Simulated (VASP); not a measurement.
# K3CO (Pm-3m) in VASP: single point with PBE

Aim: the single point of K3CO with PBE.

All numbers are computed with VASP 6.6.1; they aren't measurements. Logs are shortened: lines on timing, memory, paths and dates and some standing lists are left out, and cuts for length are marked.

### Step 1. The cell of the first run

Symmetry: Pm-3m, No. 221, cubic system. The conventional cell has a = 5.231 Å, b = 5.231 Å, c = 5.231 Å, α = 90.00°, β = 90.00°, γ = 90.00°. K (site symmetry 4/mmm) has 2 O at 2.62 Å within 3.5 Å. Within 4.9 Å of C (site symmetry m-3m) lie 12 K at 3.70 Å and 8 O at 4.53 Å. Within 3.5 Å of O (site symmetry m-3m) lie 6 K at 2.62 Å.

### Step 2. Single point, PBE, collinear spin

Contents of INCAR:

```
PREC     = Accurate       # precision mode
ENCUT    = 520            # plane-wave cutoff, eV
EDIFF    = 1E-6           # SCF threshold, eV
ISMEAR   = 0              # smearing method
SIGMA    = 0.01           # smearing width, eV
LREAL    = F              # projectors in reciprocal space
LASPH    = T              # aspherical terms in the spheres
NELM     = 150            # most SCF steps
ALGO     = Normal         # electronic algorithm
ISIF     = 2              # what is computed and relaxed
LWAVE    = F              # write WAVECAR
LCHARG   = F              # write CHGCAR
ISPIN    = 2              # spin polarisation
MAGMOM   = 0 0 0 0 0 0 1 -1 0 0 # initial moments
LORBIT   = 11             # projections on sites
GGA      = PE             # functional
NBANDS   = 52             # bands
```

Contents of KPOINTS:

```
Automatic mesh
0
Gamma
  8 8 4
```

Contents of POSCAR:

```
K3CO
1.0
    5.2310620000      0.0000000000      5.2310620000
    0.0000000000      5.2310620000      5.2310620000
    0.0000000000      0.0000000000     10.4621240000
K C O
6 2 2
Direct
    0.0000000000      0.0000000000      0.2500000000
    0.0000000000      0.5000000000      0.7500000000
    0.5000000000      0.0000000000      0.7500000000
    0.0000000000      0.0000000000      0.7500000000
    0.0000000000      0.5000000000      0.2500000000
    0.5000000000      0.0000000000      0.2500000000
    0.5000000000      0.5000000000      0.7500000000
    0.5000000000      0.5000000000      0.2500000000
    0.0000000000      0.0000000000      0.0000000000
    0.0000000000      0.0000000000      0.5000000000
```

Potentials or basis: VASP PAW PBE potentials, release 64 (K_sv, C, O).

The run is started by

```sh
$ cat potpaw_PBE.64/K_sv/POTCAR potpaw_PBE.64/C/POTCAR potpaw_PBE.64/O/POTCAR > POTCAR
$ mpirun -np 1 vasp_std > vasp.out
```

OUTCAR:

```text
PREC = Accurate
   ENCUT = 520
   EDIFF = 1E-6
   ISMEAR = 0
   LREAL = F
   LASPH = T
   NELM = 150
   ISIF = 2
   ISPIN = 2
   LORBIT = 11
   GGA = PE

 ion  position               nearest neighbor table
   1  0.000  0.000  0.250-   9 2.62  10 2.62   5 3.70   6 3.70   2 3.70   3 3.70   2 3.70   5 3.70
                             3 3.70   6 3.70
   2  0.000  0.500  0.750-  10 2.62   9 2.62   1 3.70   6 3.70   1 3.70   3 3.70   4 3.70   4 3.70
                             3 3.70   6 3.70
   3  0.500  0.000  0.750-  10 2.62   9 2.62   1 3.70   5 3.70   2 3.70   1 3.70   2 3.70   4 3.70
                             4 3.70   5 3.70
   4  0.000  0.000  0.750-   9 2.62  10 2.62   2 3.70   3 3.70   5 3.70   6 3.70   2 3.70   5 3.70
                             3 3.70   6 3.70
   5  0.000  0.500  0.250-   9 2.62  10 2.62   3 3.70   4 3.70   1 3.70   4 3.70   6 3.70   1 3.70
                             6 3.70   3 3.70
   6  0.500  0.000  0.250-   9 2.62  10 2.62   2 3.70   4 3.70   5 3.70   1 3.70   4 3.70   5 3.70
                             1 3.70   2 3.70
   7  0.500  0.500  0.750-
   8  0.500  0.500  0.250-
   9  0.000  0.000  0.000-   1 2.62   2 2.62   3 2.62   4 2.62   5 2.62   6 2.62
  10  0.000  0.000  0.500-   1 2.62   4 2.62   5 2.62   6 2.62   2 2.62   3 2.62

  LATTYP: Found a face centered cubic cell.
 ALAT       =    10.4621240000

  Lattice vectors:

 A1 = (   5.2310620000,  -5.2310620000,   0.0000000000)
 A2 = (   5.2310620000,   0.0000000000,   5.2310620000)
 A3 = (   0.0000000000,  -5.2310620000,   5.2310620000)

Analysis of symmetry for initial positions (statically):
=====================================================================
 Subroutine PRICEL returns following result:

  LATTYP: Found a simple cubic cell.
 ALAT       =     5.2310620000
[... 12 lines left out ...]
 Subroutine GETGRP returns: Found 48 space group operations
 (whereof 48 operations were pure point group operations)
 out of a pool of 48 trial point group operations.

The static configuration has the point symmetry O_h .

Analysis of symmetry for dynamics (positions and initial velocities):
=====================================================================
 Subroutine PRICEL returns following result:

  LATTYP: Found a simple cubic cell.
 ALAT       =     5.2310620000
[... 12 lines left out ...]
 Subroutine GETGRP returns: Found 48 space group operations
 (whereof 48 operations were pure point group operations)
 out of a pool of 48 trial point group operations.

The dynamic configuration has the point symmetry O_h .

Analysis of structural, dynamic, and magnetic symmetry:
=====================================================================
 Subroutine PRICEL returns following result:

  LATTYP: Found a simple cubic cell.
 ALAT       =     5.2310620000
[... 12 lines left out ...]
 Subroutine GETGRP returns: Found 48 space group operations
 (whereof 48 operations were pure point group operations)
 out of a pool of 48 trial point group operations.

The overall configuration has the point symmetry O_h .

 Subroutine INISYM returns: Found 48 space group operations
 (whereof 48 operations are pure point group operations),
 and found     2 'primitive' translations

----------------------------------------------------------------------------------------

                                     Primitive cell

  volume of cell :     143.1428

  direct lattice vectors                    reciprocal lattice vectors
     0.000000000 -5.231062000  0.000000000     0.000000000 -0.191165771  0.000000000
     5.231062000  0.000000000  0.000000000     0.191165771  0.000000000  0.000000000
     0.000000000  0.000000000  5.231062000     0.000000000  0.000000000  0.191165771

  length of vectors
     5.231062000  5.231062000  5.231062000     0.191165771  0.191165771  0.191165771

  position of ions in fractional coordinates (direct lattice)
     0.000000000  0.000000000  0.500000000
     0.500000000  0.000000000  1.000000000
     0.000000000  0.500000000  1.000000000
     0.500000000  0.500000000  0.500000000
     0.000000000  0.000000000  0.000000000

  ion indices of the primitive-cell ions
   primitive index   ion index
                 1           1
                 2           5
                 3           6
                 4           8
                 5           9
[... 60 lines left out ...]
   ISPIN  =      2    spin polarized calculation?
   LNONCOLLINEAR =      F non collinear calculations
   LSORBIT =      F    spin-orbit coupling
   LASPH  =      T    aspherical Exc in radial PAW
   ENCUT  =  520.0 eV  38.22 Ry    6.18 a.u.  13.76 13.76 19.45*2*pi/ulx,y,z
   NELM   =    150;   NELMIN=  2; NELMDL= -5     # of ELM steps
   EDIFF  = 0.1E-05   stopping-criterion for ELM
   LREAL  =      F    real-space projection
   EDIFFG = 0.1E-04   stopping-criterion for IOM
   NSW    =      0    number of steps for IOM
   IBRION =     -1    ionic relax: 0-MD 1-quasi-New 2-CG
   NFREE  =      0    steps in history (QN), initial steepest desc. (CG)
   ISIF   =      2    stress and relaxation
   ISYM   =      2    0-nonsym 1-usesym 2-fastsym
   POTIM  = 0.5000    time-step for ionic-motion
   TEBEG  =    0.0;   TEEND  =   0.0 temperature during run
   PSTRESS=    0.0 pullay stress
   NELECT =      74.0000    total number of electrons
   NUPDOWN=      -1.0000    fix difference up-down
   EMIN   =  10.00;   EMAX   =-10.00  energy-range for DOS
   EFERMI =   0.00;   METHOD = LEGACY
   ISMEAR =     0;   SIGMA  =   0.01  broadening in eV -4-tet -1-fermi 0-gaus
   EFERMI_NEDOS =   21; number of points for ismear=-14 and -15
   IALGO  =     38    algorithm
   IMIX   =      4    mixing-type and parameters
     AMIX     =   0.40;   BMIX     =  1.00
     AMIX_MAG =   1.60;   BMIX_MAG =  1.00
  volume/ion in A,a.u.               =      28.63       193.20
  Fermi-wavevector in a.u.,A,eV,Ry     =   1.042843  1.970687 14.796625  1.087521
  Thomas-Fermi vector in A             =   2.177526
   LORBIT       =     11    0 simple, 1 ext, 2 COOP (PROOUT), +10 PAW based schemes
   GGA     = PE    functional components
   LHFCALC =     F    Hartree Fock is set to
   AEXX    =    0.0000 exact exchange contribution
   IVDW    =     0    specifies the selected vdW correction
   LEPSILON=     F    determine dielectric tensor
   LRPA    =     F    only Hartree local field effects (RPA)
 spin polarized calculation
 Gauss-broadening in eV      SIGMA  =   0.01
  energy-cutoff  :      520.00
  volume of cell :      286.29
 maximum number of plane-waves:      7768
 NGX is ok and might be reduce to    56

 number of electron      73.9999999 magnetization       0.0000000

 number of electron      73.9999999 magnetization      -0.0000000

 Free energy of the ion-electron system (eV)
  ---------------------------------------------------
  ext. energy  EPLUGINS =         0.00000000
  ---------------------------------------------------
  free energy    TOTEN  =       -31.48988366 eV

  energy without entropy =      -31.48988366  energy(sigma->0) =      -31.48988366

 E-fermi :   0.1353     XC(G=0):  -7.2773

 val. band max:        0.0867045075   @ k =   0.0000   0.0000   0.0000
 cond. band min:       0.8830858733   @ k =   0.0000   0.0000   0.5000
 fundamental gap:      0.7963813659
 Fermi energy:         0.1352935885

 spin component 1

 k-point     1 :       0.0000    0.0000    0.0000
  band No.  band energies     occupation
      1     -29.9459      1.00000
      2     -29.8857      1.00000
      3     -29.8857      1.00000
      4     -29.8857      1.00000
      5     -29.8582      1.00000
      6     -29.8582      1.00000
[... 977 lines left out ...]
     48       5.5978      0.00000
     49       5.5978      0.00000
 Fermi energy:         0.1352935885

 spin component 2

 k-point     1 :       0.0000    0.0000    0.0000
  band No.  band energies     occupation
      1     -29.9459      1.00000
      2     -29.8857      1.00000
      3     -29.8857      1.00000
      4     -29.8857      1.00000
      5     -29.8582      1.00000
      6     -29.8582      1.00000
[... 977 lines left out ...]
     48       5.5978      0.00000
     49       5.5978      0.00000
 [bands above 49 left out]

------------------------ aborting loop because EDIFF is reached ----------------------------------------

  FORCE on cell =-STRESS in cart. coord.  units (eV):
  Direction    XX          YY          ZZ          XY          YZ          ZX
  --------------------------------------------------------------------------------------
  -------------------------------------------------------------------------------------
  Total       -0.1692624     -0.1692624     -0.1692624     -0.0000000      0.0000000      0.0000000
  in kB       -0.9472651     -0.9472651     -0.9472651     -0.0000000      0.0000000      0.0000000
  external PRESSURE =      -0.9472651 kB  Pullay stress =       0.0000000 kB

 VOLUME and BASIS-vectors are now :
 -----------------------------------------------------------------------------
  energy-cutoff  :      520.00
  volume of cell :      286.29
      direct lattice vectors                 reciprocal lattice vectors
     5.231062000  0.000000000  5.231062000     0.191165771  0.000000000  0.000000000
     0.000000000  5.231062000  5.231062000     0.000000000  0.191165771  0.000000000
     0.000000000  0.000000000 10.462124000    -0.095582885 -0.095582885  0.095582885

 POSITION                                       TOTAL-FORCE (eV/Angst)
 -----------------------------------------------------------------------------------
      0.00000      0.00000      2.61553        -0.000000      0.000000     -0.000000
      0.00000      2.61553     10.46212        -0.000000     -0.000000     -0.000000
      2.61553      0.00000     10.46212         0.000000     -0.000000     -0.000000
      0.00000      0.00000      7.84659        -0.000000      0.000000      0.000000
      0.00000      2.61553      5.23106        -0.000000     -0.000000     -0.000000
      2.61553      0.00000      5.23106         0.000000     -0.000000     -0.000000
      2.61553      2.61553     13.07766        -0.000000     -0.000000      0.000000
      2.61553      2.61553      7.84659        -0.000000      0.000000      0.000000
      0.00000      0.00000      0.00000         0.000000     -0.000000     -0.000000
      0.00000      0.00000      5.23106         0.000000     -0.000000     -0.000000
 -----------------------------------------------------------------------------------
    total drift:                                0.000000      0.000000      0.000000

  FREE ENERGIE OF THE ION-ELECTRON SYSTEM (eV)
  ---------------------------------------------------
  free  energy   TOTEN  =       -31.4898836570 eV

  energy  without entropy=      -31.4898836570  energy(sigma->0) =      -31.48988366

 total charge

# of ion       s       p       d       tot
------------------------------------------
    1        1.966   5.580   0.042   7.588
    2        1.966   5.580   0.042   7.588
    3        1.966   5.580   0.042   7.588
    4        1.966   5.580   0.042   7.588
    5        1.966   5.580   0.042   7.588
    6        1.966   5.580   0.042   7.588
    7        0.961   1.121   0.000   2.082
    8        0.961   1.121   0.000   2.082
    9        1.556   3.354   0.000   4.909
   10        1.556   3.354   0.000   4.909
--------------------------------------------------
tot         16.828  42.431   0.254  59.514

 magnetization (x)

# of ion       s       p       d       tot
------------------------------------------
    1        0.000   0.000   0.000   0.000
    2        0.000   0.000   0.000   0.000
    3        0.000   0.000   0.000   0.000
    4        0.000   0.000   0.000   0.000
    5        0.000   0.000   0.000   0.000
    6        0.000   0.000   0.000   0.000
    7        0.044   1.101   0.000   1.145
    8       -0.044  -1.101   0.000  -1.145
    9        0.000   0.000   0.000   0.000
   10        0.000   0.000   0.000   0.000
--------------------------------------------------
tot          0.000   0.000   0.000   0.000
```

Wall time 31 min (1 thread of AMD EPYC (Zen 3), shared host); peak memory 0.96 GiB.

Results:

```
Free energy                                           : -31.4899 eV
Pressure                                              : -0.1 GPa
Band gap on the k mesh                                : 0.80 eV
Net moment                                            : 0.00 μB per cell
Site moments                                          : K +0.00; C +1.15, -1.15; O +0.00 μB
Valence electrons inside the program's atomic spheres : K 7.59; C 2.08; O 4.91
```

Levels at points of the mesh, in eV from the valence-band top:
Spin up:
```
           k point  band 35  band 36  band 37  band 38  band 39  band 40
(0.00, 0.00, 0.00)     0.00     0.00     0.00     1.36     1.36     1.36
(0.50, 0.00, 0.00)    -0.17    -0.09    -0.09     0.81     1.13     1.13
(0.00, 0.00, 0.50)    -0.45    -0.43    -0.43     0.80     1.18     1.18
```
Spin down:
```csv
k point,band 34,band 35,band 36,band 37,band 38,band 39,band 40,band 41
"(0.00, 0.00, 0.00)",-0.93,0.00,0.00,0.00,1.36,1.36,1.36,1.59
"(0.50, 0.00, 0.00)",-0.74,-0.17,-0.09,-0.09,0.81,1.13,1.13,3.13
"(0.00, 0.00, 0.50)",-0.49,-0.45,-0.43,-0.43,0.80,1.18,1.18,3.33
```
